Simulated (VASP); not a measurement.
# Os (I4/mmm) in VASP: further runs

Runs on Os. Level: PBEsol. Tasks: single point.

Program: VASP 6.6.1. These are calculated values, not measurements. Logs are shortened: lines on timing, memory, paths and dates and some standing lists are left out, and cuts for length are marked.

## Step 1: The cell of the first run

It takes space group I4/mmm (No. 139, tetragonal). Conventional cell: a = 2.709 Å, b = 2.709 Å, c = 3.890 Å, α = 90.00°, β = 90.00°, γ = 90.00°. Within 3.6 Å of Os (site symmetry 4/mmm) lie 12 Os at 2.71 to 2.73 Å.

This isn't the form of Os at room conditions, which is hcp.

## Step 2: Single point, PBEsol (strain -0.015 along x and y, +0.000 along z)

INCAR

```
PREC = Accurate
ENCUT = 520
EDIFF = 1E-7
ISMEAR = 0
SIGMA = 0.15
LREAL = False
LASPH = True
NELM = 80
ALGO = Fast
ISIF = 2
LWAVE = False
LCHARG = True
GGA = PS
LELF = True
LVHAR = True
NBANDS = 10
```

KPOINTS

```
regular mesh
0
Gamma
  20 20 20
```

POSCAR

```
Os
1.0
    0.0000000000      1.9158250000      1.9450000000
    1.9158250000      0.0000000000      1.9450000000
    1.9158250000      1.9158250000      0.0000000000
Os
1
Direct
    0.0000000000      0.0000000000      0.0000000000
```

Potentials or basis: VASP PAW PBE potentials, release 64 (Os).

Started as:

```sh
> cat potpaw_PBE.64/Os/POTCAR > POTCAR
> mpirun -np 1 vasp_std > vasp.out
```

OUTCAR:

```text
PREC = Accurate
   ENCUT = 520
   EDIFF = 1E-7
   ISMEAR = 0
   LREAL = False
   LASPH = True
   NELM = 80
   ISIF = 2
   GGA = PS

 ion  position               nearest neighbor table
   1  0.000  0.000  0.000-

  LATTYP: Found a body centered tetragonal cell.
 ALAT       =     2.7093856981
 C/A-ratio  =     1.4357498095

  Lattice vectors:

 A1 = (  -1.9158250000,   0.0000000000,   1.9450000000)
 A2 = (   1.9158250000,   0.0000000000,   1.9450000000)
 A3 = (   0.0000000000,   1.9158250000,  -1.9450000000)

Analysis of symmetry for initial positions (statically):
=====================================================================
 Subroutine PRICEL returns:
 Original cell was already a primitive cell.

 Routine SETGRP: Setting up the symmetry group for a
 body centered tetragonal supercell.

 Subroutine GETGRP returns: Found 16 space group operations
 (whereof 16 operations were pure point group operations)
 out of a pool of 16 trial point group operations.

The static configuration has the point symmetry D_4h.

Analysis of symmetry for dynamics (positions and initial velocities):
=====================================================================
 Subroutine PRICEL returns:
 Original cell was already a primitive cell.

 Routine SETGRP: Setting up the symmetry group for a
 body centered tetragonal supercell.

 Subroutine GETGRP returns: Found 16 space group operations
 (whereof 16 operations were pure point group operations)
 out of a pool of 16 trial point group operations.

The dynamic configuration has the point symmetry D_4h.

 Subroutine INISYM returns: Found 16 space group operations
 (whereof 16 operations are pure point group operations),
 and found     1 'primitive' translations

----------------------------------------------------------------------------------------

                                     Primitive cell

  volume of cell :      14.2778

  direct lattice vectors                    reciprocal lattice vectors
     0.000000000  1.915825000  1.945000000    -0.260984171  0.260984171  0.257069409
     1.915825000  0.000000000  1.945000000     0.260984171 -0.260984171  0.257069409
     1.915825000  1.915825000  0.000000000     0.260984171  0.260984171 -0.257069409

  length of vectors
     2.730093484  2.730093484  2.709385698     0.449789013  0.449789013  0.449789013

  position of ions in fractional coordinates (direct lattice)
     0.000000000  0.000000000  0.000000000

  ion indices of the primitive-cell ions
   primitive index   ion index
                 1           1

----------------------------------------------------------------------------------------

 KPOINTS: regular mesh

Automatic generation of k-mesh.
 Grid dimensions read from file:
 generate k-points for:   20   20   20

 Generating k-lattice:

  Cartesian coordinates                     Fractional coordinates (reciprocal lattice)
    -0.013049209  0.013049209  0.012853470     0.050000000  0.000000000  0.000000000
     0.013049209 -0.013049209  0.012853470     0.000000000  0.050000000  0.000000000
     0.013049209  0.013049209 -0.012853470     0.000000000  0.000000000  0.050000000

  Length of vectors
     0.022489451  0.022489451  0.022489451

  Shift w.r.t. Gamma in fractional coordinates (k-lattice)
     0.000000000  0.000000000  0.000000000

 Subroutine IBZKPT returns following result:
 ===========================================

 Found    641 irreducible k-points:

 Following reciprocal coordinates:
            Coordinates               Weight
  0.000000  0.000000  0.000000      1.000000
  0.050000 -0.000000  0.000000      8.000000
  0.100000 -0.000000  0.000000      8.000000
  0.150000 -0.000000  0.000000      8.000000
  0.200000 -0.000000  0.000000      8.000000
  0.250000 -0.000000  0.000000      8.000000
[... 16 lines left out ...]
 -0.400000  0.050000  0.000000      8.000000
 -0.350000  0.050000  0.000000      8.000000
 [... further k-points ...]
   k-points           NKPTS =    641   k-points in BZ     NKDIM =    641   number of bands    NBANDS=     10
   number of dos      NEDOS =    301   number of ions     NIONS =      1
   total plane-waves  NPLWV =   8000
   dimension x,y,z NGX =    20 NGY =   20 NGZ =   20
   dimension x,y,z NGXF=    40 NGYF=   40 NGZF=   40
   ions per type =               1
   NGX,Y,Z   is equivalent  to a cutoff of  12.18, 12.18, 12.27 a.u.
   NGXF,Y,Z  is equivalent  to a cutoff of  24.36, 24.36, 24.54 a.u.
 SYSTEM =  unknown system
   PREC   = accura    normal or accurate (medium, high low for compatibility)
   ISTART =      0    job   : 0-new  1-cont  2-samecut
   ICHARG =      2    charge: 1-file 2-atom 10-const
   ISPIN  =      1    spin polarized calculation?
   LNONCOLLINEAR =      F non collinear calculations
   LSORBIT =      F    spin-orbit coupling
   LASPH  =      T    aspherical Exc in radial PAW
   ENCUT  =  520.0 eV  38.22 Ry    6.18 a.u.   5.08  5.08  5.04*2*pi/ulx,y,z
   NELM   =     80;   NELMIN=  2; NELMDL= -5     # of ELM steps
   EDIFF  = 0.1E-06   stopping-criterion for ELM
   LREAL  =      F    real-space projection
   EDIFFG = 0.1E-05   stopping-criterion for IOM
   NSW    =      0    number of steps for IOM
   IBRION =     -1    ionic relax: 0-MD 1-quasi-New 2-CG
   NFREE  =      0    steps in history (QN), initial steepest desc. (CG)
   ISIF   =      2    stress and relaxation
   ISYM   =      2    0-nonsym 1-usesym 2-fastsym
   POTIM  = 0.5000    time-step for ionic-motion
   TEBEG  =    0.0;   TEEND  =   0.0 temperature during run
   PSTRESS=    0.0 pullay stress
   NELECT =       8.0000    total number of electrons
   NUPDOWN=      -1.0000    fix difference up-down
   EMIN   =  10.00;   EMAX   =-10.00  energy-range for DOS
   EFERMI =   0.00;   METHOD = LEGACY
   ISMEAR =     0;   SIGMA  =   0.15  broadening in eV -4-tet -1-fermi 0-gaus
   EFERMI_NEDOS =   21; number of points for ismear=-14 and -15
   IALGO  =     68    algorithm
   IMIX   =      4    mixing-type and parameters
     AMIX     =   0.40;   BMIX     =  1.00
     AMIX_MAG =   1.60;   BMIX_MAG =  1.00
  volume/ion in A,a.u.               =      14.28        96.35
  Fermi-wavevector in a.u.,A,eV,Ry     =   1.349639  2.550449 24.783371  1.821526
  Thomas-Fermi vector in A             =   2.477210
   LORBIT       =      0    0 simple, 1 ext, 2 COOP (PROOUT), +10 PAW based schemes
   GGA     = PS    functional components
   LHFCALC =     F    Hartree Fock is set to
   AEXX    =    0.0000 exact exchange contribution
   IVDW    =     0    specifies the selected vdW correction
   LEPSILON=     F    determine dielectric tensor
   LRPA    =     F    only Hartree local field effects (RPA)
 non-spin polarized calculation
 RMM-DIIS sequential band-by-band and
 Gauss-broadening in eV      SIGMA  =   0.15
  energy-cutoff  :      520.00
  volume of cell :       14.28
 maximum number of plane-waves:       394
   NGX = 11   NGY = 11   NGZ =  9

 number of electron       8.0000000 magnetization

 Free energy of the ion-electron system (eV)
  ---------------------------------------------------
  ext. energy  EPLUGINS =         0.00000000
  ---------------------------------------------------
  free energy    TOTEN  =       -12.09101701 eV

  energy without entropy =      -12.07974252  energy(sigma->0) =      -12.08537976

 E-fermi :   8.9133     XC(G=0): -14.0355

 val. band max:        8.9132867178   @ k =  -0.4500   0.4500   0.0500
 cond. band min:       8.9149117338   @ k =  -0.4000   0.3500   0.0500
 fundamental gap:      0.0016250160
 Fermi energy:         8.9132918786

 k-point     1 :       0.0000    0.0000    0.0000
  band No.  band energies     occupation
      1      -1.8121      2.00000
      2       5.8125      2.00000
      3       6.0278      2.00000
      4       6.0278      2.00000
      5       8.7881      1.76215
      6       9.0693      0.14130
      7      23.1642      0.00000
      8      28.5106      0.00000
      9      29.0147      0.00000
     10      29.0147      0.00000

 k-point     2 :       0.0500   -0.0000    0.0000
  band No.  band energies     occupation
      1      -1.6969      2.00000
      2       5.8101      2.00000
      3       6.0122      2.00000
      4       6.0808      2.00000
      5       8.7527      1.87000
      6       9.0271      0.28325
      7      23.3794      0.00000
      8      28.1601      0.00000
      9      28.9325      0.00000
     10      29.2197      0.00000

 k-point     3 :       0.1000   -0.0000    0.0000
  band No.  band energies     occupation
      1      -1.3611      2.00000
      2       5.6794      2.00000
      3       6.0966      2.00000
      4       6.2247      2.00000
      5       8.6721      1.97705
      6       8.9248      0.91390
      7      23.9811      0.00000
      8      26.9585      0.00000
      9      29.4720      0.00000
     10      29.8200      0.00000

 k-point     4 :       0.1500   -0.0000    0.0000
  band No.  band energies     occupation
      1      -0.8373      2.00000
      2       5.4564      2.00000
      3       6.2549      2.00000
      4       6.4078      2.00000
      5       8.6238      1.99366
      6       8.8351      1.53913
      7      24.7395      0.00000
      8      25.7587      0.00000
      9      30.4052      0.00000
     10      30.7737      0.00000
[... 222 lines left out ...]
 k-point    22 :      -0.4500    0.0500    0.0000
  band No.  band energies     occupation
      1       1.4308      2.00000
      2       5.6234      2.00000
      3       6.0056      2.00000
      4       8.1584      2.00000
      5      11.0361      0.00000
      6      11.7456      0.00000
      7      17.7679      0.00000
      8      22.9591      0.00000
      9      28.7164      0.00000
     10      29.4704      0.00000

 k-point    23 :      -0.4000    0.0500    0.0000
  band No.  band energies     occupation
      1       1.4325      2.00000
      2       5.7271      2.00000
      3       6.0776      2.00000
      4       7.4575      2.00000
      5      10.6070      0.00000
      6      11.4551      0.00000
      7      18.7607      0.00000
      8      23.3747      0.00000
      9      29.1340      0.00000
     10      30.4264      0.00000

 k-point    24 :      -0.3500    0.0500    0.0000
  band No.  band energies     occupation
      1       1.3838      2.00000
      2       5.8849      2.00000
      3       6.2156      2.00000
      4       6.5289      2.00000
      5      10.0283      0.00000
      6      10.9353      0.00000
      7      20.1104      0.00000
      8      24.1876      0.00000
      9      30.0529      0.00000
     10      31.8761      0.00000

 [... further k-points ...]

------------------------ aborting loop because EDIFF is reached ----------------------------------------

  FORCE on cell =-STRESS in cart. coord.  units (eV):
  Direction    XX          YY          ZZ          XY          YZ          ZX
  --------------------------------------------------------------------------------------
  -------------------------------------------------------------------------------------
  Total       -0.6811076     -0.6811076     -1.0907363      0.0000000     -0.0000000      0.0000000
  in kB      -76.4302063    -76.4302063   -122.3965189      0.0000000     -0.0000000      0.0000000
  external PRESSURE =     -91.7523105 kB  Pullay stress =       0.0000000 kB

 VOLUME and BASIS-vectors are now :
 -----------------------------------------------------------------------------
  energy-cutoff  :      520.00
  volume of cell :       14.28
      direct lattice vectors                 reciprocal lattice vectors
     0.000000000  1.915825000  1.945000000    -0.260984171  0.260984171  0.257069409
     1.915825000  0.000000000  1.945000000     0.260984171 -0.260984171  0.257069409
     1.915825000  1.915825000  0.000000000     0.260984171  0.260984171 -0.257069409

 POSITION                                       TOTAL-FORCE (eV/Angst)
 -----------------------------------------------------------------------------------
      0.00000      0.00000      0.00000        -0.000000      0.000000      0.000000
 -----------------------------------------------------------------------------------
    total drift:                                0.000000      0.000000     -0.000000

  FREE ENERGIE OF THE ION-ELECTRON SYSTEM (eV)
  ---------------------------------------------------
  free  energy   TOTEN  =       -12.0910170089 eV

  energy  without entropy=      -12.0797425163  energy(sigma->0) =      -12.08537976
```

Run time: 52 s. Hardware: 1 thread of Intel Xeon 8481C, shared host; peak memory 0.21 GiB.

Results:

- Free energy: -12.0910 eV
- Pressure: -9.2 GPa
- Band gap on the k mesh: zero (bands 4 and 5 overlap by 3.89 eV)

Caveat: the cell differs from its parent crystal (strain -0.015 along x and y, +0.000 along z); the cell stands under tension; the PAW data sets were made with another functional, which shifts forces and pressure a little; spin-orbit coupling is left out, which moves the levels of the heavy elements.

## Step 3: Single point, PBEsol (strain +0.000 along x and y, +0.030 along z)

INCAR

```
SYSTEM = Os
  PREC = Accurate
  ENCUT = 520
  EDIFF = 1E-7
  ISMEAR = 0
  SIGMA = 0.15
  LREAL = .FALSE.
  LASPH = .TRUE.
  NELM = 80
  ALGO = Normal
  ISIF = 2
  LWAVE = .FALSE.
  LCHARG = .TRUE.
  GGA = PS
  LELF = .TRUE.
  LVHAR = .TRUE.
  NBANDS = 10
```

KPOINTS

```
Automatic mesh
0
G
  20 20 20
  0 0 0
```

POSCAR

```
Os
1.0
    0.0000000000      1.9450000000      2.0033500000
    1.9450000000      0.0000000000      2.0033500000
    1.9450000000      1.9450000000      0.0000000000
Os
1
Direct
    0.0000000000      0.0000000000      0.0000000000
```

Potentials or basis: VASP PAW PBE potentials, release 64 (Os).

Started as:

```sh
> cat potpaw_PBE.64/Os/POTCAR > POTCAR
> mpirun -np 1 vasp_std > vasp.out
```

Run time: 66 s. Hardware: 1 thread of Intel Xeon 8481C, shared host; peak memory 0.22 GiB.

The run converged. Its results:

```
Free energy            : -11.9777 eV
Pressure               : -29.0 GPa
Band gap on the k mesh : zero (bands 4 and 5 overlap by 3.72 eV)
```

Stress tensor (GPa, compression positive):
```
-26.35   0.00   0.00
  0.00 -26.35   0.00
  0.00   0.00 -34.40
```

Levels at points of the mesh, in eV from the Fermi level:
| k point | band 2 | band 3 | band 4 | band 5 | band 6 | band 7 |
| --- | --- | --- | --- | --- | --- | --- |
| (0.00, 0.00, 0.00) | -2.96 | -2.57 | -2.57 | -0.26 | 0.25 | 14.29 |
| (0.50, 0.00, 0.00) | -3.03 | -2.63 | -0.23 | 2.02 | 2.24 | 7.97 |
| (0.50, 0.50, 0.00) | -6.16 | 1.75 | 2.12 | 2.71 | 2.71 | 10.45 |
| (0.50, 0.00, 0.50) | -6.19 | 2.07 | 2.35 | 2.54 | 2.94 | 11.21 |

Caveat: the cell differs from its parent crystal (strain +0.000 along x and y, +0.030 along z); the stress differs along the axes, from -34 to -26 GPa; the PAW data sets were made with another functional, which shifts forces and pressure a little; spin-orbit coupling is left out, which moves the levels of the heavy elements.

## Step 4: Single point, PBEsol (strain +0.030 along x and y, +0.015 along z)

INCAR

```
SYSTEM = Os
PREC     = Accurate       ! precision mode
ENCUT    = 520            ! plane-wave cutoff, eV
EDIFF    = 1E-7           ! SCF threshold, eV
ISMEAR   = 0              ! smearing method
SIGMA    = 0.15           ! smearing width, eV
LREAL    = .FALSE.        ! projectors in reciprocal space
LASPH    = .TRUE.         ! aspherical terms in the spheres
NELM     = 80             ! most SCF steps
ALGO     = Normal         ! electronic algorithm
ISIF     = 2              ! what is computed and relaxed
LWAVE    = .FALSE.        ! write WAVECAR
LCHARG   = .FALSE.        ! write CHGCAR
GGA      = PS             ! functional
NBANDS   = 10             ! bands
```

KPOINTS is that of step 3.

POSCAR

```
Os
1.0
    0.0000000000      2.0033500000      1.9741750000
    2.0033500000      0.0000000000      1.9741750000
    2.0033500000      2.0033500000      0.0000000000
Os
1
Direct
    0.0000000000      0.0000000000      0.0000000000
```

Potentials or basis: VASP PAW PBE potentials, release 64 (Os).

Started as:

```sh
> cat potpaw_PBE.64/Os/POTCAR > POTCAR
> mpirun -np 1 vasp_std > vasp.out
```

OUTCAR:

```text
SYSTEM = Os
   PREC = Accurate
   ENCUT = 520
   EDIFF = 1E-7
   ISMEAR = 0
   LREAL = .FALSE.
   LASPH = .TRUE.
   NELM = 80
   ISIF = 2
   GGA = PS

 ion  position               nearest neighbor table
   1  0.000  0.000  0.000-

  LATTYP: Found a body centered tetragonal cell.
 ALAT       =     2.8331647402
 C/A-ratio  =     1.3936182192

  Lattice vectors:

 A1 = (   0.0000000000,  -2.0033500000,  -1.9741750000)
 A2 = (   0.0000000000,   2.0033500000,  -1.9741750000)
[... 493 lines left out ...]

 [... further k-points ...]

------------------------ aborting loop because EDIFF is reached ----------------------------------------

  FORCE on cell =-STRESS in cart. coord.  units (eV):
  Direction    XX          YY          ZZ          XY          YZ          ZX
  --------------------------------------------------------------------------------------
  -------------------------------------------------------------------------------------
  Total       -4.0903390     -4.0903390     -3.7464950      0.0000000      0.0000000      0.0000000
  in kB     -413.5619566   -413.5619566   -378.7969204      0.0000000      0.0000000      0.0000000
  external PRESSURE =    -401.9736112 kB  Pullay stress =       0.0000000 kB

 VOLUME and BASIS-vectors are now :
 -----------------------------------------------------------------------------
  energy-cutoff  :      520.00
  volume of cell :       15.85
      direct lattice vectors                 reciprocal lattice vectors
     0.000000000  2.003350000  1.974175000    -0.249581950  0.249581950  0.253270353
     2.003350000  0.000000000  1.974175000     0.249581950 -0.249581950  0.253270353
     2.003350000  2.003350000  0.000000000     0.249581950  0.249581950 -0.253270353

 POSITION                                       TOTAL-FORCE (eV/Angst)
 -----------------------------------------------------------------------------------
      0.00000      0.00000      0.00000        -0.000000      0.000000      0.000000
 -----------------------------------------------------------------------------------
    total drift:                                0.000000      0.000000     -0.000000

  FREE ENERGIE OF THE ION-ELECTRON SYSTEM (eV)
  ---------------------------------------------------
  free  energy   TOTEN  =       -11.8335473026 eV

  energy  without entropy=      -11.8205364299  energy(sigma->0) =      -11.82704187
```

Run time: 66 s. Hardware: 1 thread of Intel Xeon 8481C, shared host; peak memory 0.23 GiB.

What came out:

* Free energy: -11.8335 eV
* Pressure: -40.2 GPa
* Band gap on the k mesh: zero (bands 4 and 5 overlap by 3.65 eV)

Caveat: the cell differs from its parent crystal (strain +0.030 along x and y, +0.015 along z); the cell stands under tension; the PAW data sets were made with another functional, which shifts forces and pressure a little; spin-orbit coupling is left out, which moves the levels of the heavy elements.

## Step 5: Summary

```csv
cell,gap on the mesh (eV),pressure (GPa)
"a = 2.730, b = 2.730, c = 2.709 Å, angles 60.3, 60.3, 59.5°, 1 atom",none,-9.2
"a = 2.792, b = 2.792, c = 2.751 Å, angles 60.5, 60.5, 59.0°, 1 atom",none,-29.0
"a = 2.813, b = 2.813, c = 2.833 Å, angles 59.8, 59.8, 60.5°, 1 atom",none,-40.2
```

Alike in all rows: task single point; level PBEsol; potentials or basis VASP PAW PBE potentials, release 64 (Os); no spin polarisation; k mesh 20 × 20 × 20; cutoff (eV) 520; smearing gaussian 0.15 eV.

Caveats: the PAW data sets were made with another functional, which shifts forces and pressure a little; spin-orbit coupling is left out, which moves the levels of the heavy elements; the cell stands under tension (at least some runs); the stress differs along the axes, from -34 to -26 GPa (at least some runs).

Total energies depend on the potentials used, so only differences within one code and one set of settings carry meaning.
